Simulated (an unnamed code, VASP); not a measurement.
# Two plane-wave programs on ZnInGaO4

The input POSCAR:

```
ZnInGaO4
1.0
    1.6803268679      0.9701371695      8.7134054620
   -1.6803268679      0.9701371695      8.7134054620
    0.0000000000     -1.9402743390      8.7134054620
Zn In Ga O
1 1 1 4
Direct
    0.2183820000      0.2183820000      0.2183820000
    0.0027680000      0.0027680000      0.0027680000
    0.7870340000      0.7870340000      0.7870340000
    0.2951430000      0.2951430000      0.2951430000
    0.7113580000      0.7113580000      0.7113580000
    0.1217170000      0.1217170000      0.1217170000
    0.8635990000      0.8635990000      0.8635990000
```

File INCAR.step1:

```
SYSTEM = ZnInGaO4
ALGO = Normal
EDIFF = 1E-4
ENCUT = 520
GGA = PE
ISMEAR = 0
LASPH = .True.
LCHARG = .False.
LREAL = .False.
LWAVE = .True.
NBANDS = 40
NELM = 100
PREC = Accurate
SIGMA = 0.1
```

Contents of INCAR.step2:

```
SYSTEM = ZnInGaO4
ALGO = Normal
EDIFF = 1E-6
ENCUT = 520
ISIF = 2
ISMEAR = 0
ISTART = 1
LASPH = .True.
LCHARG = .False.
LMIXTAU = .True.
LREAL = .False.
LWAVE = .False.
METAGGA = R2SCAN
NBANDS = 40
NELM = 100
PREC = Accurate
SIGMA = 0.1
```

Contents of KPOINTS:

```
k-points
0
Gamma
  6 6 6
  0 0 0
```

Input for the unnamed code:

```yaml
crystal:
  lattice:
    - [1.6803268679, 0.9701371695, 8.713405462]
    - [-1.6803268679, 0.9701371695, 8.713405462]
    - [0.0, -1.940274339, 8.713405462]
  atoms:
    - { symbol: Zn, position: [0.218382, 0.218382, 0.218382] }
    - { symbol: In, position: [0.002768, 0.002768, 0.002768] }
    - { symbol: Ga, position: [0.787034, 0.787034, 0.787034] }
    - { symbol: O, position: [0.295143, 0.295143, 0.295143] }
    - { symbol: O, position: [0.711358, 0.711358, 0.711358] }
    - { symbol: O, position: [0.121717, 0.121717, 0.121717] }
    - { symbol: O, position: [0.863599, 0.863599, 0.863599] }
basis:
  ecutwfc: 500
kpoints:
  mp_grid: { grid: [6, 6, 6] }
hamiltonian:
  xc: r2scan
  pseudopotentials: { kind: paw }
scf:
  occupations: { method: gaussian, width: 0.1 }
output:
  forces: true
  stress: true
  eigenvalues: true
```

Alike in both runs: task single point; functional r2SCAN; k mesh 6 × 6 × 6; occupations gaussian, width 0.1 eV; no spin polarisation.

|  | VASP | unnamed code |
| --- | --- | --- |
| version | VASP 6.6.1 | unnamed code |
| potentials or method | VASP PAW PBE potentials, release 64 (Zn, In_d, Ga_d, O) | scalar-relativistic, plane waves, PAW |
| plane-wave cutoff (eV) | 520 | 500 |
| valence electrons in the cell | 62 | 62 |

```tsv
	VASP	unnamed code	unnamed code less VASP
gap on the k mesh at the Fermi level (eV)	1.52	1.53	+0.011
least direct gap on the mesh (eV)	1.52	1.53	+0.011
pressure (GPa)	-6.3	-7.4	-1.06
traceless stress, the component that is largest in VASP (GPa)	-0.10	-0.01	+0.080
rms of the force components (eV/Å)	0.037	0.043	+0.0057
```

VASP's potentials were made for PBE, not for r2SCAN. Atom by atom the forces differ by 0.007 eV/Å (rms over components).

How long it took:

- unnamed code: 27 s of wall time on 2 threads of an Arm Neoverse N1, started by `dft run input.yaml --threads 2 --pin off --max-ram 5120MiB --backend cpu --events-out ev --progress --plain --runs-dir out`.

Each run was timed once on a shared host, so it is rough. A run may also have computed things that aren't shown. The unnamed code was a development build. These times show the scale of the cost.
